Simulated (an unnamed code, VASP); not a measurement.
## One calculation of FeSi, two programs

```
Fe Si
1.0
     4.46149    0.00000    0.00000
     0.00000    4.46149    0.00000
     0.00000    0.00000    4.46149
Fe Si
4 4
Cartesian
  0.6023 0.6023 0.6023
  1.6285 3.8592 2.8330
  2.8330 1.6285 3.8592
  3.8592 2.8330 1.6285
  3.7483 3.7483 3.7483
  2.9440 0.7132 1.5175
  1.5175 2.9440 0.7132
  0.7132 1.5175 2.9440
```

Alike in both runs: functional PBEsol; k mesh 8 × 8 × 8; occupations gaussian, width 0.05 eV; no spin polarisation.

The unnamed code relaxed the structure, and its values are those at the end. VASP's run is a single point on that final structure, the one shown.

```csv
,VASP,unnamed code
version,VASP 6.6.1,unnamed code
potentials or method,"VASP PAW PBE potentials, release 64 (Fe, Si)","scalar-relativistic, plane waves, PAW"
plane-wave cutoff (eV),520,420
valence electrons in the cell,48,80
```

|  | VASP | unnamed code | unnamed code less VASP |
| --- | --- | --- | --- |
| gap on the k mesh at the Fermi level (eV) | 0.15 | 0.15 | +0.007 |
| least direct gap on the mesh (eV) | 0.16 | 0.17 | +0.004 |
| pressure (GPa) | -8.0 | -8.5 | -0.53 |
| rms of the force components (eV/Å) | 0.019 | 0.002 | -0.0170 |

VASP's potentials were made for PBE, not for PBEsol. The functional is the same, so the differences come from potentials, cutoffs and numerics. VASP's potentials hold 48 valence electrons a cell and the unnamed code's 80, so a difference there can come from the potentials and not from the codes. The unnamed code's warnings: stress scf threshold loose.

How long it took:

- unnamed code: 60 s of wall time on 2 threads of an Intel Xeon at 2.5 GHz (Skylake/Cascade Lake), started by `dft run input.yaml --threads 2 --pin off --max-ram 5120MiB --backend cpu --events-out ev --progress --plain --runs-dir out`.

Each time is that of a single run on a host shared with other jobs, which can slow it. The unnamed code's time covers its whole relaxation, of 4 steps. The unnamed code was a development build. These times show the scale of the cost.
